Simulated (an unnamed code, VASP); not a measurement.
# Two plane-wave programs on SnO

Contents of INCAR:

```
SYSTEM = SnO
ALGO = Normal
DIPOL = 0.5 0.5 0.500
EDIFF = 1E-6
EDIFFG = -0.01
ENCUT = 520
GGA = PE
IBRION = 2
IDIPOL = 3
ISIF = 2
ISMEAR = 0
IVDW = 12
KPAR = 4
LASPH = .TRUE.
LCHARG = .FALSE.
LDIPOL = .TRUE.
LREAL = .FALSE.
LWAVE = .FALSE.
NELM = 60
NSW = 60
PREC = Accurate
SIGMA = 0.02
```

Contents of KPOINTS:

```
k-points
0
G
  6 6 1
  0 0 0
```

Contents of POSCAR:

```
SnO
1.0
    3.8970639219      0.0000054994      0.0000000000
   -0.0000053324      3.8970639219      0.0000000000
    0.0000000000      0.0000000000     30.6344298968
Sn O
2 2
Direct
    0.9998505288      0.9998505288      0.4614165615
    0.4998494254      0.4998494254      0.5385847816
    0.9998515282      0.4998510770      0.5000006575
    0.4998510770      0.9998515282      0.5000006575
```

Input for the unnamed code:

```yaml
crystal:
  lattice:
    - [3.8970639219, 5.4994e-06, 0.0]
    - [-5.3324e-06, 3.8970639219, 0.0]
    - [0.0, 0.0, 30.6344298968]
  atoms:
    - { symbol: Sn, position: [0.9998505288, 0.9998505288, 0.4614165615] }
    - { symbol: O, position: [0.9998515282, 0.499851077, 0.5000006575] }
    - { symbol: O, position: [0.499851077, 0.9998515282, 0.5000006575] }
    - { symbol: Sn, position: [0.4998494254, 0.4998494254, 0.5385847816] }
  periodic: [true, true, false]
basis:
  ecutwfc: 420
kpoints:
  mp_grid: { grid: [6, 6, 1] }
  band_path:
    path:
      - [0, 0, 0]
      - [0.5, 0, 0]
      - [0.5, 0.5, 0]
      - [0, 0.5, 0]
      - [0, 0, 0]
      - [0.5, 0.5, 0]
    npoints: 8
hamiltonian:
  xc: pbe
  dispersion: d3bj
scf:
  occupations: { method: gaussian, width: 0.02 }
output:
  forces: true
  stress: true
  eigenvalues: true
  write_density: true
  write_potential: true
  elf: true
  volumetric_format: npy
relax:
  adjacent_minimum: "off"
  f_tol: 0.01
  max_steps: 40
```

Change from the starting cell: biaxial strain +0.020, atoms relaxed.

Alike in both runs: task relaxation of the atoms; functional PBE; dispersion D3(BJ); k mesh 6 × 6 × 1; occupations gaussian, width 0.02 eV; no spin polarisation.

|  | VASP | unnamed code |
| --- | --- | --- |
| version | VASP 6.6.1 | unnamed code |
| potentials or method | VASP PAW PBE potentials, release 64 (Sn_d, O) | scalar-relativistic, plane waves, PAW |
| plane-wave cutoff (eV) | 520 | 420 |
| valence electrons in the cell | 40 | 40 |

```tsv
	VASP	unnamed code	unnamed code less VASP
gap on the k mesh at the Fermi level, each at its own relaxed structure (eV)	2.84	2.86	+0.028
```

The unnamed code's warnings: stress scf threshold loose, structure snapped to symmetry, xc potential rough in thin density.

Run times:

|  | unnamed code | VASP |
| --- | --- | --- |
| wall time | 14 s | not given |
| run on | 2 threads | 4 cores (one MPI rank each) |
| processor | Intel Xeon 6975P-C (Granite Rapids) | virtual AMD Turin |
| launch command | `dft run input.yaml --threads 2 --pin off --max-ram 5120MiB --backend cpu --events-out ev --progress --plain --runs-dir out` | `mpirun -np 4 vasp_std > vasp.out` |

Each time is that of a single run on a host shared with other jobs, which can slow it. The unnamed code's time covers its whole relaxation, of 4 steps. The unnamed code was a development build.
